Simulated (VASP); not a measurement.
# TiTe in VASP: settings compared, part 2 of 2

VASP 6.6.1.

## (5) Single point, PBE (atoms moved at random)

The input, INCAR:

```
SYSTEM = TiTe
PREC = Accurate
ENCUT = 500
EDIFF = 1E-6
ISMEAR = -1
SIGMA = 0.05
LREAL = .False.
LASPH = .True.
NELM = 120
ALGO = Normal
ISIF = 2
LWAVE = .False.
LCHARG = .False.
GGA = PE
NBANDS = 16
GGA_COMPAT = .False.
```

The input, KPOINTS:

```
Automatic mesh
0
Gamma
  7 7 7
  0 0 0
```

The input, POSCAR:

```
TiTe
1.0
    3.6310931200      0.0000000000      0.0000000000
    0.0000000000      3.6310931200      0.0000000000
    0.0000000000      0.0000000000      3.6310931200
Ti Te
1 1
Direct
    0.0090640000      0.0019310000     -0.0025780000
    0.4885840000      0.5015950000      0.5002560000
```

Potentials or basis: VASP PAW PBE potentials, release 64 (Ti_sv, Te).

Command:

```console
$ cat potpaw_PBE.64/Ti_sv/POTCAR potpaw_PBE.64/Te/POTCAR > POTCAR
$ mpirun -np 1 vasp_std > vasp.out
```

OUTCAR:

```text
SYSTEM = TiTe
   PREC = Accurate
   ENCUT = 500
   EDIFF = 1E-6
   ISMEAR = -1
   LREAL = .False.
   LASPH = .True.
   NELM = 120
   ISIF = 2
   GGA = PE

 ion  position               nearest neighbor table
   1  0.009  0.002  0.997-   2 3.10   2 3.10   2 3.11   2 3.11   2 3.18   2 3.18   2 3.19   2 3.19

   2  0.489  0.502  0.500-   1 3.10   1 3.10   1 3.11   1 3.11   1 3.18   1 3.18   1 3.19   1 3.19

  LATTYP: Found a simple cubic cell.
 ALAT       =     3.6310931200

  Lattice vectors:

 A1 = (   3.6310931200,   0.0000000000,   0.0000000000)
 A2 = (   0.0000000000,   3.6310931200,   0.0000000000)
 A3 = (   0.0000000000,   0.0000000000,   3.6310931200)

Analysis of symmetry for initial positions (statically):
=====================================================================
 Subroutine PRICEL returns:
 Original cell was already a primitive cell.

 Routine SETGRP: Setting up the symmetry group for a
 simple cubic supercell.

 Subroutine GETGRP returns: Found  1 space group operations
 (whereof  1 operations were pure point group operations)
 out of a pool of 48 trial point group operations.

The static configuration has the point symmetry C_1 .

[... 153 lines left out ...]
  ext. energy  EPLUGINS =         0.00000000
  ---------------------------------------------------
  free energy    TOTEN  =       -11.53266375 eV

  energy without entropy =      -11.51689421  energy(sigma->0) =      -11.52477898

 E-fermi :   8.1599     XC(G=0): -10.4316

 val. band max:        8.1594402264   @ k =  -0.4286   0.2857   0.2857
 cond. band min:       8.1695157333   @ k =  -0.2857   0.4286   0.2857
 fundamental gap:      0.0100755069
 Fermi energy:         8.1598744313

 k-point     1 :       0.0000    0.0000    0.0000
  band No.  band energies     occupation
      1     -49.4829      2.00000
      2     -25.7169      2.00000
      3     -25.7147      2.00000
      4     -25.7146      2.00000
      5      -4.8304      2.00000
      6       6.8562      2.00000
[... 433 lines left out ...]
      3     -25.7216      2.00000
      4     -25.7119      2.00000
      5      -4.0847      2.00000
      6       3.4034      2.00000
[... 8 lines left out ...]
     15      14.4449      0.00000
     16      14.9284      0.00000

 [... further k-points ...]
[... 5 lines left out ...]
  --------------------------------------------------------------------------------------
  -------------------------------------------------------------------------------------
  Total       -3.2466431     -3.2817776     -3.2810544      0.0015335     -0.0001939     -0.0129830
  in kB     -108.6508123   -109.8266086   -109.8024050      0.0513185     -0.0064905     -0.4344846
  external PRESSURE =    -109.4266086 kB  Pullay stress =       0.0000000 kB

 VOLUME and BASIS-vectors are now :
 -----------------------------------------------------------------------------
  energy-cutoff  :      500.00
  volume of cell :       47.88
      direct lattice vectors                 reciprocal lattice vectors
     3.631093120  0.000000000  0.000000000     0.275399161  0.000000000  0.000000000
     0.000000000  3.631093120  0.000000000     0.000000000  0.275399161  0.000000000
     0.000000000  0.000000000  3.631093120     0.000000000  0.000000000  0.275399161

 POSITION                                       TOTAL-FORCE (eV/Angst)
 -----------------------------------------------------------------------------------
      0.03291      0.00701      3.62173        -0.006658     -0.000168      0.001140
      1.77409      1.82134      1.81648         0.006658      0.000168     -0.001140
 -----------------------------------------------------------------------------------
    total drift:                               -0.000062     -0.000037      0.000066

  FREE ENERGIE OF THE ION-ELECTRON SYSTEM (eV)
  ---------------------------------------------------
  free  energy   TOTEN  =       -11.5326637455 eV

  energy  without entropy=      -11.5168942060  energy(sigma->0) =      -11.52477898
```

OSZICAR:

```text
N       E                     dE             d eps       ncg     rms          rms(c)
DAV:   1     0.127675060290E+03    0.12768E+03   -0.82856E+03  5512   0.109E+03
DAV:   2    -0.435688618812E+01   -0.13203E+03   -0.12804E+03  5880   0.298E+02
DAV:   3    -0.130073148525E+02   -0.86504E+01   -0.85081E+01  8512   0.721E+01
DAV:   4    -0.132527048519E+02   -0.24539E+00   -0.24474E+00  6144   0.112E+01
DAV:   5    -0.132605260475E+02   -0.78212E-02   -0.78209E-02  8096   0.200E+00    0.921E+00
DAV:   6    -0.119755273385E+02    0.12850E+01   -0.12815E+01  5768   0.285E+01    0.543E+00
DAV:   7    -0.115717460814E+02    0.40378E+00   -0.24778E+00  5872   0.145E+01    0.256E+00
DAV:   8    -0.115554595487E+02    0.16287E-01   -0.48030E-01  5816   0.514E+00    0.118E+00
DAV:   9    -0.115337825956E+02    0.21677E-01   -0.54777E-02  6384   0.230E+00    0.495E-01
DAV:  10    -0.115326573889E+02    0.11252E-02   -0.60633E-03  6768   0.631E-01    0.208E-01
DAV:  11    -0.115327863939E+02   -0.12901E-03   -0.18361E-04  6896   0.125E-01    0.656E-02
DAV:  12    -0.115326697231E+02    0.11667E-03   -0.47647E-04  7168   0.165E-01    0.399E-02
DAV:  13    -0.115326643979E+02    0.53251E-05   -0.26388E-05  6088   0.479E-02    0.146E-02
DAV:  14    -0.115326632754E+02    0.11226E-05   -0.84614E-07  4520   0.915E-03    0.749E-03
DAV:  15    -0.115326637455E+02   -0.47015E-06   -0.27070E-07  3320   0.417E-03
   1 F= -.11532664E+02 E0= -.11524779E+02  d E =-.157695E-01
```

stdout:

```text
POSCAR found type information on POSCAR TiTe
 POSCAR found :  2 types and       2 ions
 scaLAPACK will be used
 LDA part: xc-table for (Slater+PW92), standard interpolation
 POSCAR, INCAR and KPOINTS ok, starting setup
 FFT: planning ... GRIDC
 FFT: planning ... GRID_SOFT
 FFT: planning ... GRID
 WAVECAR not read
 entering main loop
```

Wall time 2.5 min (1 thread of Intel Xeon 8259CL, shared host); peak memory 0.26 GiB.

What came out:

| Quantity | Value |
| --- | --- |
| Free energy | -11.5327 eV |
| Pressure | -10.9 GPa |
| Largest force | 0.007 eV/Å |
| Band gap on the k mesh | zero (bands 9 and 10 overlap by 1.54 eV) |

Forces in eV/Å, atoms in the order of the input:
```
Ti  -0.007  0.000  0.001
Te   0.007  0.000 -0.001
```

Stress tensor (GPa, compression positive):
```
-10.87   0.01  -0.04
  0.01 -10.98   0.00
 -0.04   0.00 -10.98
```

Caveat: the cell differs from its parent crystal (atoms moved at random); the cell stands under tension; spin-orbit coupling is left out, which moves the levels of the heavy elements.

## (6) Single point, LDA+U

This run uses another cell than the first one, of 23.94 Å³/atom.

The input, INCAR:

```
SYSTEM = TiTe
PREC = Accurate
ENCUT = 500
EDIFF = 1E-6
ISMEAR = -1
SIGMA = 0.05
LREAL = .False.
LASPH = .True.
NELM = 200
ALGO = Normal
ISIF = 2
LWAVE = .False.
LCHARG = .True.
LMAXMIX = 4
LDAU = .True.
LDAUTYPE = 2
LDAUL = 2 -1
LDAUU = 1 0
LDAUJ = 0 0
LDAUPRINT = 1
GGA = CA
LELF = .True.
LVHAR = .True.
NBANDS = 16
GGA_COMPAT = .False.
```

KPOINTS is that of step 5.

The input, POSCAR:

```
TiTe
1.0
    3.6310931200      0.0000000000      0.0000000000
    0.0000000000      3.6310931200      0.0000000000
    0.0000000000      0.0000000000      3.6310931200
Ti Te
1 1
Direct
    0.0000000000      0.0000000000      0.0000000000
    0.5000000000      0.5000000000      0.5000000000
```

Potentials or basis: VASP PAW LDA potentials, release 64 (Ti_sv, Te).

Command:

```console
$ cat potpaw_LDA.64/Ti_sv/POTCAR potpaw_LDA.64/Te/POTCAR > POTCAR
$ mpirun -np 1 vasp_std > vasp.out
```

OUTCAR:

```text
SYSTEM = TiTe
   PREC = Accurate
   ENCUT = 500
   EDIFF = 1E-6
   ISMEAR = -1
   LREAL = .False.
   LASPH = .True.
   NELM = 200
   ISIF = 2
   GGA = CA

 ion  position               nearest neighbor table
   1  0.000  0.000  0.000-   2 3.14   2 3.14   2 3.14   2 3.14   2 3.14   2 3.14   2 3.14   2 3.14

   2  0.500  0.500  0.500-   1 3.14   1 3.14   1 3.14   1 3.14   1 3.14   1 3.14   1 3.14   1 3.14

  LATTYP: Found a simple cubic cell.
 ALAT       =     3.6310931200

[... 598 lines left out ...]

------------------------ aborting loop because EDIFF is reached ----------------------------------------

  FORCE on cell =-STRESS in cart. coord.  units (eV):
  Direction    XX          YY          ZZ          XY          YZ          ZX
  --------------------------------------------------------------------------------------
  -------------------------------------------------------------------------------------
  Total       -4.6292790     -4.6292790     -4.6292790     -0.0000000      0.0000000      0.0000000
  in kB     -154.9215306   -154.9215306   -154.9215306     -0.0000000      0.0000000      0.0000000
  external PRESSURE =    -154.9215306 kB  Pullay stress =       0.0000000 kB

 VOLUME and BASIS-vectors are now :
 -----------------------------------------------------------------------------
  energy-cutoff  :      500.00
  volume of cell :       47.88
      direct lattice vectors                 reciprocal lattice vectors
     3.631093120  0.000000000  0.000000000     0.275399161  0.000000000  0.000000000
     0.000000000  3.631093120  0.000000000     0.000000000  0.275399161  0.000000000
     0.000000000  0.000000000  3.631093120     0.000000000  0.000000000  0.275399161

 POSITION                                       TOTAL-FORCE (eV/Angst)
 -----------------------------------------------------------------------------------
      0.00000      0.00000      0.00000         0.000000      0.000000      0.000000
      1.81555      1.81555      1.81555         0.000000      0.000000      0.000000
 -----------------------------------------------------------------------------------
    total drift:                               -0.000000      0.000000     -0.000000

  FREE ENERGIE OF THE ION-ELECTRON SYSTEM (eV)
  ---------------------------------------------------
  free  energy   TOTEN  =       -12.0525869567 eV

  energy  without entropy=      -12.0370746426  energy(sigma->0) =      -12.04483080
```

OSZICAR:

```text
N       E                     dE             d eps       ncg     rms          rms(c)
DAV:   1     0.130832000235E+03    0.13083E+03   -0.84587E+03   640   0.110E+03
DAV:   2    -0.526626830288E+01   -0.13610E+03   -0.13165E+03   728   0.303E+02
DAV:   3    -0.137833175610E+02   -0.85170E+01   -0.84264E+01   960   0.720E+01
DAV:   4    -0.139998262973E+02   -0.21651E+00   -0.21542E+00   760   0.105E+01
DAV:   5    -0.140060711472E+02   -0.62448E-02   -0.62446E-02   888   0.169E+00    0.940E+00
DAV:   6    -0.125048884239E+02    0.15012E+01   -0.13964E+01   696   0.297E+01    0.554E+00
DAV:   7    -0.120980315756E+02    0.40686E+00   -0.27028E+00   704   0.149E+01    0.254E+00
DAV:   8    -0.120772725895E+02    0.20759E-01   -0.52889E-01   720   0.505E+00    0.119E+00
DAV:   9    -0.120533606042E+02    0.23912E-01   -0.64311E-02   760   0.250E+00    0.442E-01
DAV:  10    -0.120525795049E+02    0.78110E-03   -0.52925E-03   792   0.598E-01    0.195E-01
DAV:  11    -0.120527396910E+02   -0.16019E-03   -0.28592E-04   824   0.140E-01    0.732E-02
DAV:  12    -0.120525942623E+02    0.14543E-03   -0.65653E-04   832   0.195E-01    0.418E-02
DAV:  13    -0.120525871318E+02    0.71305E-05   -0.29522E-05   728   0.484E-02    0.213E-02
DAV:  14    -0.120525869567E+02    0.17506E-06   -0.12577E-06   648   0.802E-03
   1 F= -.12052587E+02 E0= -.12044831E+02  d E =-.155123E-01
```

Run time: 18 s. Hardware: 1 thread of Intel Xeon 8481C, shared host; peak memory 0.14 GiB.

What came out:

```yaml
Free_energy: -12.0526 eV
Pressure: -15.5 GPa
Band_gap_on_the_k_mesh: zero (bands 9 and 10 overlap by 1.77 eV)
```

Levels at points of the mesh, in eV from the Fermi level:
| k point | band 6 | band 7 | band 8 | band 9 | band 10 | band 11 | band 12 | band 13 |
| --- | --- | --- | --- | --- | --- | --- | --- | --- |
| (0.00, 0.00, 0.00) | -1.11 | -1.11 | -1.11 | -1.09 | -1.09 | 0.89 | 0.89 | 0.89 |

Eigenvalues of the final occupation matrices:
```
    site  spin  trace               eigenvalues
site 1 d     1   0.94  0.12 0.12 0.12 0.28 0.28
site 1 d     2   0.94  0.12 0.12 0.12 0.28 0.28
```

Caveat: the cell stands under tension; spin-orbit coupling is left out, which moves the levels of the heavy elements; U without spin polarisation on a metal has little footing; the U is typed as a test and isn't derived for this compound.

## (7) The runs side by side

```tsv
level	potentials or basis	U	cell	gap on the mesh (eV)	pressure (GPa)
PBE	VASP PAW PBE potentials, release 64 (Ti_sv, Te)	-	a = 3.655 Å, 2 atoms, atomic positions A	none	-11.8
PBE	VASP PAW PBE potentials, release 64 (Ti_sv, Te)	-	a = 3.679 Å, 2 atoms, atomic positions A	none	-12.4
PBE	VASP PAW PBE potentials, release 64 (Ti_sv, Te)	-	a = 3.702 Å, 2 atoms, atomic positions A	none	-12.9
PBE	VASP PAW PBE potentials, release 64 (Ti_sv, Te)	-	a = 3.631 Å, 2 atoms, atomic positions B	none	-10.9
LDA+U	VASP PAW LDA potentials, release 64 (Ti_sv, Te)	Ti d U = 1.0 eV	a = 3.631 Å, 2 atoms, atomic positions A	none	-15.5
```

Alike in all rows: task single point; no spin polarisation; k mesh 7 × 7 × 7; cutoff (eV) 500; smearing fermi-dirac 0.05 eV.

Caveats: the cell stands under tension; spin-orbit coupling is left out, which moves the levels of the heavy elements; U without spin polarisation on a metal has little footing (at least some runs); the U is typed as a test and isn't derived for this compound (at least some runs).

Absolute energies hang on the potentials; compare differences alone.

The gap in the log of VASP goes by the Fermi energy; the results here count the filled bands.